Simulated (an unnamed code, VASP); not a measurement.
Al32H in VASP and in the unnamed code

```xyz
33
Lattice="8.1000 0.0000 0.0000 0.0000 8.1000 0.0000 0.0000 0.0000 8.1000" Properties=species:S:1:pos:R:3 pbc="T T T"
Al    4.0575   -0.0312    0.0216
Al    6.0919    2.0458    0.0074
Al    6.0922    0.0004    2.0067
Al   -0.0042    0.0110    0.0045
Al    2.1087    1.9698    0.0872
Al    4.0316    4.0261    0.0073
Al    6.0660    6.1033    0.0216
Al    2.0447   -0.0322    2.0319
Al    4.0649    2.0393    2.0389
Al    6.0585    4.0325    2.0390
Al    4.0315    0.0004    4.0678
Al    6.0587    2.0393    4.0356
Al    6.0661   -0.0312    6.0529
Al   -0.0853    4.1021    0.0873
Al    2.0277    6.0609    0.0044
Al   -0.0082    2.0453    2.0072
Al    2.0317    4.0266    2.0071
Al    4.0315    6.0717    2.0067
Al   -0.0211   -0.0321    4.0427
Al    2.0319    2.0453    4.0673
Al    4.0651    4.0325    4.0355
Al    6.0921    6.0717    4.0678
Al    2.0279    0.0110    6.0700
Al    4.0316    2.0458    6.0672
Al    6.0919    4.0262    6.0672
Al   -0.0211    6.1042    2.0319
Al   -0.0082    4.0266    4.0673
Al    2.0447    6.1043    4.0426
Al   -0.0850    1.9700    5.9875
Al    2.1089    4.1021    5.9871
Al    4.0576    6.1033    6.0529
Al   -0.0041    6.0609    6.0701
H     1.0117    3.0357    7.0872
```

Alike in both runs: functional PBE; k mesh 2 × 2 × 2; occupations gaussian, width 0.05 eV; no spin polarisation.

The unnamed code relaxed the structure, and its values are those at the end. VASP's run is a single point on that final structure, the one shown.

|  | VASP | unnamed code |
| --- | --- | --- |
| version | VASP 6.6.1 | unnamed code |
| potentials or method | VASP PAW PBE potentials, release 64 (Al, H) | scalar-relativistic, plane waves, PAW |
| plane-wave cutoff (eV) | 520 | 420 |
| valence electrons in the cell | 97 | 97 |

The unnamed code gave:

```
rms of the force components (eV/Å) : 0.007
```

Which values does VASP return?

rms of the force components (eV/Å): 0.006.

The k mesh is coarse, so the values compare programs but aren't converged.

Time and hardware:

|  | VASP | unnamed code |
| --- | --- | --- |
| wall time | not given | 58 s |
| run on | 1 core | 2 threads |
| processor | AMD EPYC 9R45 (Zen 5) | Arm Neoverse V2 |
| launch command | `mpirun -np 1 vasp_std > vasp.out` | `dft run input.yaml --threads 2 --pin off --max-ram 5120MiB --backend cpu --events-out ev --progress --plain --runs-dir out` |

Each run was timed once on a host shared with other jobs, which can slow it. The unnamed code's time covers its whole relaxation, of 11 steps. The unnamed code was a development build. These times show the scale of the cost.
